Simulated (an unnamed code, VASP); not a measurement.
## MgZn2TeS2 in VASP and in the unnamed code

```
CELL_PARAMETERS angstrom
3.77901 0.00000 0.00000
0.00000 3.77901 0.00000
0.00000 0.00000 10.98701
ATOMIC_POSITIONS crystal
Mg 0.00000 0.00000 0.00000
Zn 0.50000 0.00000 0.58993
Zn 0.00000 0.50000 0.41007
Te 0.50000 0.50000 0.00000
S 0.50000 0.00000 0.37656
S 0.00000 0.50000 0.62344
```

Change from the starting cell: species swapped into the Nd2FeSi2Ru type (P-4m2, No. 115).

Alike in both runs: functional PBE; k mesh 10 × 10 × 4; occupations gaussian, width 0.01 eV; no spin polarisation.

The unnamed code relaxed the structure, and its values are those at the end. VASP's run is a single point on that final structure, the one shown.

|  | VASP | unnamed code |
| --- | --- | --- |
| version | VASP 6.6.1 | unnamed code |
| potentials or method | VASP PAW PBE potentials, release 64 (Mg, Zn, Te, S) | scalar-relativistic, plane waves, PAW |
| plane-wave cutoff (eV) | 520 | 420 |
| valence electrons in the cell | 44 | 62 |

|  | VASP | unnamed code | unnamed code less VASP |
| --- | --- | --- | --- |
| pressure (GPa) | 0.0 | 0.0 | -0.04 |
| rms of the force components (eV/Å) | 0.009 | 0.001 | -0.0071 |

VASP's potentials hold 44 valence electrons a cell and the unnamed code's 62, so a difference there can come from the potentials and not from the codes.

Neither program's run includes spin-orbit coupling.

Cost of the runs:

- unnamed code: 243 s of wall time on 1 thread of an Arm Neoverse V2, started by `dft run input.yaml --threads 1 --pin off --max-ram 2560MiB --backend cpu --events-out ev --progress --plain --runs-dir out`.

Each time is that of a single run on a shared host, so it is rough. The unnamed code's time covers its whole relaxation, of 7 steps. The unnamed code was a development build. These times show the scale of the cost.
